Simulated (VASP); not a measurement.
Te2Mo: single point with LDA

Te2Mo, a slab with vacuum:

```xyz
6
Lattice="6.2784 0.0000 0.0075 0.0000 3.3489 0.0000 -0.0418 0.0000 36.1486" Properties=species:S:1:pos:R:3 pbc="T T T"
Te    0.4668    2.5117   16.0302
Te    5.7698    0.8372   20.1260
Te    3.5439    0.8372   16.6037
Te    2.6927    2.5117   19.5524
Mo    5.1116    2.5117   18.1644
Mo    1.1250    0.8372   17.9917
```

```
Program                : VASP 6.6.1
Task                   : single point
Functional             : LDA
Potentials or basis    : VASP PAW LDA potentials, release 64 (Te, Mo_sv)
Cutoff                 : 520 eV
k mesh                 : 6 × 10 × 1
Occupations            : gaussian, width 0.1 eV
Spin                   : no spin polarisation
Dipole correction      : no
Further INCAR settings : ALGO = Normal; EDIFF = 1e-06; NBANDS = 35
```

```yaml
Largest_force: 0.055 eV/Å
Band_gap_on_the_k_mesh: zero (bands 26 and 27 overlap by 0.57 eV)
```

Forces in eV/Å, atoms in the order of the input:
```
Te  -0.002  0.000 -0.055
Te   0.002  0.000  0.055
Te   0.006  0.000 -0.033
Te  -0.006  0.000  0.033
Mo  -0.028  0.000 -0.013
Mo   0.028  0.000  0.013
```

Levels at points of the mesh, in eV from the Fermi level:
```csv
k point,band 22,band 23,band 24,band 25,band 26,band 27,band 28,band 29,band 30,band 31
"(0.00, 0.00, 0.00)",-1.55,-1.21,-0.49,-0.46,0.43,0.49,1.27,1.65,2.05,2.53
"(0.50, 0.00, 0.00)",-1.60,-1.57,-1.04,-0.74,-0.49,-0.13,1.35,1.42,1.85,2.83
"(0.00, 0.50, 0.00)",-2.73,-1.79,-1.79,-1.54,-1.54,1.13,1.13,1.57,1.57,1.97
"(0.50, 0.50, 0.00)",-2.50,-1.83,-1.83,-0.95,-0.95,1.16,1.16,1.82,1.82,2.32
```

Run time: 10 min on 1 thread of Intel(R) Xeon(R) 6975P-C (Granite Rapids), with other jobs on the host, peak memory 0.89 GiB.

Caveat: there is no dipole correction, which matters where the two faces differ; spin-orbit coupling is left out, which moves the levels of the heavy elements.
